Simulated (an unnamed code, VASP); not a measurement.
# ZrB in VASP and in the unnamed code

Contents of INCAR:

```
PREC = Accurate ; ENCUT = 520
EDIFF = 1E-7 ; ISMEAR = -1
SIGMA = 0.15 ; LREAL = False
LASPH = True ; NELM = 80
ALGO = Normal ; ISIF = 2
LWAVE = False ; LCHARG = False
GGA = PE ; NBANDS = 14
```

File KPOINTS:

```
regular mesh
0
Gamma
  14 14 14
```

File POSCAR:

```
ZrB
1.0
    0.0000000000      2.4367895620      2.4367895620
    2.4367895620      0.0000000000      2.4367895620
    2.4367895620      2.4367895620      0.0000000000
Zr B
1 1
Direct
    0.0000000000      0.0000000000      0.0000000000
    0.5000000000      0.5000000000      0.5000000000
```

Input for the unnamed code:

```yaml
crystal:
  lattice:
    - [0.0, 2.436789562, 2.436789562]
    - [2.436789562, 0.0, 2.436789562]
    - [2.436789562, 2.436789562, 0.0]
  atoms:
    - { symbol: Zr, position: [0.0, 0.0, 0.0] }
    - { symbol: B, position: [0.5, 0.5, 0.5] }
basis:
  ecutwfc: 420
kpoints:
  mp_grid: { grid: [14, 14, 14] }
hamiltonian:
  xc: pbe
scf:
  occupations: { method: fermi_dirac, width: 0.15 }
output:
  forces: true
  stress: true
  eigenvalues: true
```

Alike in both runs: task single point; functional PBE; k mesh 14 × 14 × 14; occupations fermi-dirac, width 0.15 eV; no spin polarisation.

|  | VASP | unnamed code |
| --- | --- | --- |
| version | VASP 6.6.1 | unnamed code |
| potentials or method | VASP PAW PBE potentials, release 64 (Zr_sv, B), cutoff 520 eV | scalar-relativistic, plane waves, PAW |
| valence electrons in the cell | 15 | 15 |

```csv
,VASP,unnamed code,unnamed code less VASP
gap on the k mesh at the Fermi level (eV),none,none,-
pressure (GPa),3.5,3.3,-0.11
```

A gap of «none» marks a metal or a gap that the smearing closes.

Run times:

|  | VASP | unnamed code |
| --- | --- | --- |
| wall time | not given | 1.4 s |
| run on | 1 core | 1 thread |
| processor | Intel Xeon 6975P-C | Arm Neoverse V2 |
| launch command | `mpirun -np 1 vasp_std > vasp.out` | `dft run input.yaml --threads 1 --pin off --max-ram 3072MiB --backend cpu --events-out ev --progress --plain --runs-dir out` |

Each time is that of a single run on a host shared with other jobs, which can slow it. A time includes anything else that the run computed. The unnamed code was a development build. These times show the scale of the cost.
